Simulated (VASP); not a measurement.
# Al16P16H (a cell with a defect) in VASP: single point with PBE

Aim: the single point of Al16P16H (a cell with a defect) with PBE.

Everything below comes from runs of VASP 6.6.1. Logs are shortened: lines on timing, memory, paths and dates and some standing lists are left out, and cuts for length are marked.

## (1) The cell of the first run

The cell holds a defect, 33 atoms: a = 9.539 Å, b = 9.539 Å, c = 9.539 Å, α = 109.47°, β = 109.47°, γ = 109.47°.

## (2) Single point, PBE, collinear spin (with an interstitial atom, then relaxed in part)

INCAR reads:

```
ALGO = Normal
EDIFF = 1E-6
ENCUT = 520
GGA = PE
ISIF = 2
ISMEAR = 0
ISPIN = 2
KPAR = 2
LASPH = True
LCHARG = False
LORBIT = 11
LREAL = Auto
LWAVE = False
MAGMOM = 0 0 0 0 0 0 0 0 0.091 0.091 0.091 0 0 0 0.091 0 0 0 0.091 0 0.091 0.091 0 0 0.091 0.091 0.091 0 0 0 0 0 0.091
NBANDS = 90
NELM = 150
PREC = Accurate
SIGMA = 0.01
```

KPOINTS reads:

```
Automatic mesh
0
Gamma
  2 2 2
  0.5 0.5 0.5
```

POSCAR reads:

```
Al16P16H
1.0
   -5.5073398843      5.5073398843     -5.5073398843
    5.5073398843     -5.5073398843     -5.5073398843
   -5.5073398843     -5.5073398843      5.5073398843
Al P H
16 16 1
Direct
    0.4982680565      0.2487154937      0.2487154937
    0.2487154937      0.2487154937      0.4982680565
   -0.0004474372      0.2512845063      0.7500000000
    0.7500000000     -0.0004474372      0.2512845063
    0.7500000000      0.2512845063     -0.0004474372
    0.5004474372      0.0017319435      0.5004474372
    0.2512845063     -0.0004474372      0.7500000000
   -0.0004474372      0.7500000000      0.2512845063
    0.9949307488      0.9949307488      0.9949307488
    0.7500000000      0.7500000000      0.5050692512
    0.5050692512      0.7500000000      0.7500000000
    0.2487154937      0.4982680565      0.2487154937
    0.2512845063      0.7500000000     -0.0004474372
    0.0017319435      0.5004474372      0.5004474372
    0.7500000000      0.5050692512      0.7500000000
    0.5004474372      0.5004474372      0.0017319435
    0.5000000000      0.0000000000      0.2500000000
    0.2500000000      0.0000000000      0.5000000000
    0.0022788534      0.0022788534      0.7500000000
    0.7500000000      0.7500000000      0.2525594151
    0.7500000000      0.0022788534      0.0022788534
    0.4977211466      0.7500000000      0.4977211466
    0.2525594151      0.7500000000      0.7500000000
    0.0000000000      0.5000000000      0.2500000000
    0.0022788534      0.7500000000      0.0022788534
    0.7500000000      0.4977211466      0.4977211466
    0.4977211466      0.4977211466      0.7500000000
    0.2474405849      0.2474405849      0.2474405849
    0.2500000000      0.5000000000      0.0000000000
    0.0000000000      0.2500000000      0.5000000000
    0.7500000000      0.2525594151      0.7500000000
    0.5000000000      0.2500000000      0.0000000000
    0.7500000000      0.7500000000      0.7500000000
```

Potentials or basis: VASP PAW PBE potentials, release 64 (Al, P, H).

Launch:

```console
$ cat potpaw_PBE.64/Al/POTCAR potpaw_PBE.64/P/POTCAR potpaw_PBE.64/H/POTCAR > POTCAR
$ mpirun -np 2 vasp_std > vasp.out
```

OUTCAR:

```text
EDIFF = 1E-6
   ENCUT = 520
   GGA = PE
   ISIF = 2
   ISMEAR = 0
   ISPIN = 2
   LASPH = True
   LORBIT = 11
   LREAL = Auto
   NELM = 150
   PREC = Accurate

 ion  position               nearest neighbor table
   1  0.498  0.249  0.249-  17 2.38  32 2.38  26 2.38  28 2.38
   2  0.249  0.249  0.498-  18 2.38  30 2.38  27 2.38  28 2.38
   3  1.000  0.251  0.750-  30 2.38  29 2.38  19 2.38  31 2.38
   4  0.750  1.000  0.251-  17 2.38  30 2.38  21 2.38  20 2.38
   5  0.750  0.251  1.000-  24 2.38  32 2.38  21 2.38  31 2.38
   6  0.500  0.002  0.500-  17 2.38  18 2.38  22 2.38  31 2.38
[... 24 lines left out ...]
  31  0.750  0.253  0.750-   3 2.38   5 2.38   6 2.38  15 2.41
  32  0.500  0.250  0.000-   1 2.38   5 2.38   7 2.38  16 2.38
  33  0.750  0.750  0.750-

  LATTYP: Found a body centered cubic cell.
 ALAT       =    11.0146797686

  Lattice vectors:

 A1 = (  -5.5073398843,   5.5073398843,  -5.5073398843)
 A2 = (   5.5073398843,  -5.5073398843,  -5.5073398843)
 A3 = (  -5.5073398843,  -5.5073398843,   5.5073398843)

Analysis of symmetry for initial positions (statically):
=====================================================================
 Subroutine PRICEL returns:
 Original cell was already a primitive cell.

 Routine SETGRP: Setting up the symmetry group for a
 body centered cubic supercell.

 Subroutine GETGRP returns: Found 24 space group operations
 (whereof  6 operations were pure point group operations)
 out of a pool of 48 trial point group operations.

The static configuration has the point symmetry C_3v.
 The point group associated with its full space group is T_d .

Analysis of symmetry for dynamics (positions and initial velocities):
=====================================================================
 Subroutine PRICEL returns:
 Original cell was already a primitive cell.

 Routine SETGRP: Setting up the symmetry group for a
 body centered cubic supercell.

 Subroutine GETGRP returns: Found 24 space group operations
 (whereof  6 operations were pure point group operations)
 out of a pool of 48 trial point group operations.

The dynamic configuration has the point symmetry C_3v.
 The point group associated with its full space group is T_d .

Analysis of structural, dynamic, and magnetic symmetry:
=====================================================================
 Subroutine PRICEL returns:
 Original cell was already a primitive cell.

 Routine SETGRP: Setting up the symmetry group for a
 body centered cubic supercell.

 Subroutine GETGRP returns: Found 24 space group operations
 (whereof  6 operations were pure point group operations)
 out of a pool of 48 trial point group operations.

The overall configuration has the point symmetry C_3v.
 The point group associated with its full space group is T_d .

 Subroutine INISYM returns: Found 24 space group operations
 (whereof  6 operations are pure point group operations),
 and found     1 'primitive' translations

----------------------------------------------------------------------------------------

                                     Primitive cell

  volume of cell :     668.1679

  direct lattice vectors                    reciprocal lattice vectors
    -5.507339884  5.507339884 -5.507339884    -0.090787932  0.000000000 -0.090787932
     5.507339884 -5.507339884 -5.507339884     0.000000000 -0.090787932 -0.090787932
    -5.507339884 -5.507339884  5.507339884    -0.090787932 -0.090787932  0.000000000

  length of vectors
     9.538992494  9.538992494  9.538992494     0.128393525  0.128393525  0.128393525

  position of ions in fractional coordinates (direct lattice)
     0.498268057  0.248715494  0.248715494
     0.248715494  0.248715494  0.498268057
     0.999552563  0.251284506  0.750000000
     0.750000000  0.999552563  0.251284506
     0.750000000  0.251284506  0.999552563
     0.500447437  0.001731943  0.500447437
[... 25 lines left out ...]
     0.500000000  0.250000000  0.000000000
     0.750000000  0.750000000  0.750000000

  ion indices of the primitive-cell ions
   primitive index   ion index
                 1           1
                 2           2
[... 64 lines left out ...]
   total plane-waves  NPLWV = 373248
   dimension x,y,z NGX =    72 NGY =   72 NGZ =   72
   dimension x,y,z NGXF=   144 NGYF=  144 NGZF=  144
   ions per type =              16  16   1
   NGX,Y,Z   is equivalent  to a cutoff of  12.55, 12.55, 12.55 a.u.
   NGXF,Y,Z  is equivalent  to a cutoff of  25.10, 25.10, 25.10 a.u.
 SYSTEM =  unknown system
   PREC   = accura    normal or accurate (medium, high low for compatibility)
   ISTART =      0    job   : 0-new  1-cont  2-samecut
   ICHARG =      2    charge: 1-file 2-atom 10-const
   ISPIN  =      2    spin polarized calculation?
   LNONCOLLINEAR =      F non collinear calculations
   LSORBIT =      F    spin-orbit coupling
   LASPH  =      T    aspherical Exc in radial PAW
   ENCUT  =  520.0 eV  38.22 Ry    6.18 a.u.  17.74 17.74 17.74*2*pi/ulx,y,z
   NELM   =    150;   NELMIN=  2; NELMDL= -5     # of ELM steps
   EDIFF  = 0.1E-05   stopping-criterion for ELM
   LREAL  =      T    real-space projection
   EDIFFG = 0.1E-04   stopping-criterion for IOM
   NSW    =      0    number of steps for IOM
   IBRION =     -1    ionic relax: 0-MD 1-quasi-New 2-CG
   NFREE  =      0    steps in history (QN), initial steepest desc. (CG)
   ISIF   =      2    stress and relaxation
   ISYM   =      2    0-nonsym 1-usesym 2-fastsym
   POTIM  = 0.5000    time-step for ionic-motion
   TEBEG  =    0.0;   TEEND  =   0.0 temperature during run
   PSTRESS=    0.0 pullay stress
   NELECT =     129.0000    total number of electrons
   NUPDOWN=      -1.0000    fix difference up-down
   EMIN   =  10.00;   EMAX   =-10.00  energy-range for DOS
   EFERMI =   0.00;   METHOD = LEGACY
   ISMEAR =     0;   SIGMA  =   0.01  broadening in eV -4-tet -1-fermi 0-gaus
   EFERMI_NEDOS =   21; number of points for ismear=-14 and -15
   IALGO  =     38    algorithm
   IMIX   =      4    mixing-type and parameters
     AMIX     =   0.40;   BMIX     =  1.00
     AMIX_MAG =   1.60;   BMIX_MAG =  1.00
  volume/ion in A,a.u.               =      20.25       136.64
  Fermi-wavevector in a.u.,A,eV,Ry     =   0.946185  1.788031 12.180842  0.895267
  Thomas-Fermi vector in A             =   2.074159
   LORBIT       =     11    0 simple, 1 ext, 2 COOP (PROOUT), +10 PAW based schemes
   GGA     = PE    functional components
   LHFCALC =     F    Hartree Fock is set to
   AEXX    =    0.0000 exact exchange contribution
   IVDW    =     0    specifies the selected vdW correction
   LEPSILON=     F    determine dielectric tensor
   LRPA    =     F    only Hartree local field effects (RPA)
 spin polarized calculation
 Gauss-broadening in eV      SIGMA  =   0.01
  energy-cutoff  :      520.00
  volume of cell :      668.17
 maximum number of plane-waves:     18000
 NGX is ok and might be reduce to    70

 number of electron     129.0000008 magnetization       1.0000254

 Free energy of the ion-electron system (eV)
  ---------------------------------------------------
  ext. energy  EPLUGINS =         0.00000000
  ---------------------------------------------------
  free energy    TOTEN  =      -167.46514440 eV

  energy without entropy =     -167.46514440  energy(sigma->0) =     -167.46514440

 E-fermi :   4.1271     XC(G=0):  -9.1423

 val. band max:        4.0753084053   @ k =  -0.2500   0.2500   0.2500
 cond. band min:       4.6522091816   @ k =   0.2500   0.2500   0.2500
 fundamental gap:      0.5769007763
 Fermi energy:         4.1270507887

 spin component 1

 k-point     1 :       0.2500    0.2500    0.2500
  band No.  band energies     occupation
      1      -6.4637      1.00000
      2      -6.3740      1.00000
      3      -6.3740      1.00000
      4      -6.3740      1.00000
      5      -5.1708      1.00000
      6      -5.1708      1.00000
[... 147 lines left out ...]
     75       7.9206      0.00000
     76       8.1577      0.00000
 Fermi energy:         4.1270507887

 spin component 2

 k-point     1 :       0.2500    0.2500    0.2500
  band No.  band energies     occupation
      1      -6.4045      1.00000
      2      -6.3566      1.00000
      3      -6.3566      1.00000
      4      -6.3566      1.00000
      5      -5.1330      1.00000
      6      -5.1330      1.00000
[... 147 lines left out ...]
     75       7.9337      0.00000
     76       8.1786      0.00000
 [bands above 76 left out]

------------------------ aborting loop because EDIFF is reached ----------------------------------------

  FORCE on cell =-STRESS in cart. coord.  units (eV):
  Direction    XX          YY          ZZ          XY          YZ          ZX
  --------------------------------------------------------------------------------------
  -------------------------------------------------------------------------------------
  Total        0.0777657      0.0777657      0.0777657     -0.0000000      0.0000000      0.0000000
  in kB        0.1864717      0.1864717      0.1864717     -0.0000000      0.0000000      0.0000000
  external PRESSURE =       0.1864717 kB  Pullay stress =       0.0000000 kB

 VOLUME and BASIS-vectors are now :
 -----------------------------------------------------------------------------
  energy-cutoff  :      520.00
  volume of cell :      668.17
      direct lattice vectors                 reciprocal lattice vectors
    -5.507339884  5.507339884 -5.507339884    -0.090787932  0.000000000 -0.090787932
     5.507339884 -5.507339884 -5.507339884     0.000000000 -0.090787932 -0.090787932
    -5.507339884 -5.507339884  5.507339884    -0.090787932 -0.090787932  0.000000000

 POSITION                                       TOTAL-FORCE (eV/Angst)
 -----------------------------------------------------------------------------------
     -2.74413      0.00461     -2.74413         0.004850     -0.005457      0.004850
     -2.74413     -2.74413      0.00461         0.004850      0.004850     -0.005457
     -8.25147     -0.00954     -2.75828         0.004850     -0.004850      0.005457
     -0.00954     -2.75828     -8.25147        -0.004850      0.005457      0.004850
     -8.25147     -2.75828     -0.00954         0.004850      0.005457     -0.004850
     -5.50273     -0.00954     -0.00954        -0.005457     -0.004850     -0.004850
[... 25 lines left out ...]
     -1.37683      1.37683     -4.13050         0.000000     -0.000000      0.000000
     -4.13050     -4.13050     -4.13050         0.000000     -0.000000      0.000000
 -----------------------------------------------------------------------------------
    total drift:                                0.000002      0.000002      0.000003

  FREE ENERGIE OF THE ION-ELECTRON SYSTEM (eV)
  ---------------------------------------------------
  free  energy   TOTEN  =      -167.4651444023 eV

  energy  without entropy=     -167.4651444023  energy(sigma->0) =     -167.46514440

 total charge

# of ion       s       p       d       tot
------------------------------------------
    1        0.394   0.375   0.000   0.769
    2        0.394   0.375   0.000   0.769
    3        0.394   0.375   0.000   0.769
    4        0.394   0.375   0.000   0.769
    5        0.394   0.375   0.000   0.769
    6        0.394   0.375   0.000   0.769
[... 25 lines left out ...]
   32        1.011   1.581   0.000   2.592
   33        0.427   0.007   0.000   0.434
--------------------------------------------------
tot         22.912  31.216   0.000  54.129

 magnetization (x)

# of ion       s       p       d       tot
------------------------------------------
    1        0.000   0.002   0.000   0.002
    2        0.000   0.002   0.000   0.002
    3        0.000   0.002   0.000   0.002
    4        0.000   0.002   0.000   0.002
    5        0.000   0.002   0.000   0.002
    6        0.000   0.002   0.000   0.002
[... 25 lines left out ...]
   32        0.000   0.005   0.000   0.005
   33        0.224   0.001   0.000   0.225
--------------------------------------------------
tot          0.254   0.189   0.000   0.443
```

Wall time 3.3 min (2 MPI ranks of Intel Xeon Platinum 8488C (Sapphire Rapids), shared host); peak memory 1.1 GiB.

What came out:

```
Free energy                                           : -167.4651 eV
Pressure                                              : 0.0 GPa
Largest force                                         : 0.009 eV/Å
Band gap on the k mesh                                : 0.58 eV
Net moment                                            : 1.00 μB per cell
Site moments                                          : Al +0.00; P +0.01, +0.02 (each value once); H +0.23 μB
Valence electrons inside the program's atomic spheres : Al 0.77, 0.76 (each value once); P 2.59; H 0.43
```

Forces in eV/Å, atoms in the order of the input:
```
Al   0.005 -0.005  0.005
Al   0.005  0.005 -0.005
Al   0.005 -0.005  0.005
Al  -0.005  0.005  0.005
Al   0.005  0.005 -0.005
Al  -0.005 -0.005 -0.005
Al  -0.005  0.005  0.005
Al   0.005 -0.005  0.005
Al   0.000  0.000  0.000
Al   0.000  0.000  0.000
Al   0.000  0.000  0.000
Al  -0.005  0.005  0.005
Al   0.005  0.005 -0.005
Al  -0.005 -0.005 -0.005
Al   0.000  0.000  0.000
Al  -0.005 -0.005 -0.005
P    0.000  0.000  0.000
P    0.000  0.000  0.000
P    0.000  0.000  0.001
P    0.002  0.002 -0.002
P    0.000  0.001  0.000
P   -0.001  0.000  0.000
P    0.002 -0.002  0.002
P    0.000  0.000  0.000
P    0.001  0.000  0.000
P    0.000 -0.001  0.000
P    0.000  0.000 -0.001
P   -0.002 -0.002 -0.002
P    0.000  0.000  0.000
P    0.000  0.000  0.000
P   -0.002  0.002  0.002
P    0.000  0.000  0.000
H    0.000  0.000  0.000
```

Levels at points of the mesh, in eV from the valence-band top:
Spin up:
| k point | band 61 | band 62 | band 63 | band 64 | band 65 | band 66 | band 67 | band 68 | band 69 | band 70 |
| --- | --- | --- | --- | --- | --- | --- | --- | --- | --- | --- |
| (0.25, 0.25, 0.25) | -0.15 | -0.15 | -0.15 | -0.15 | -0.15 | 3.04 | 3.04 | 3.04 | 3.08 | 3.08 |
Spin down:
| k point | band 61 | band 62 | band 63 | band 64 | band 65 | band 66 | band 67 | band 68 |
| --- | --- | --- | --- | --- | --- | --- | --- | --- |
| (0.25, 0.25, 0.25) | -0.14 | -0.13 | -0.13 | -0.13 | 0.58 | 3.07 | 3.07 | 3.07 |

Caveat: the cell differs from its parent crystal (with an interstitial atom, then relaxed in part).
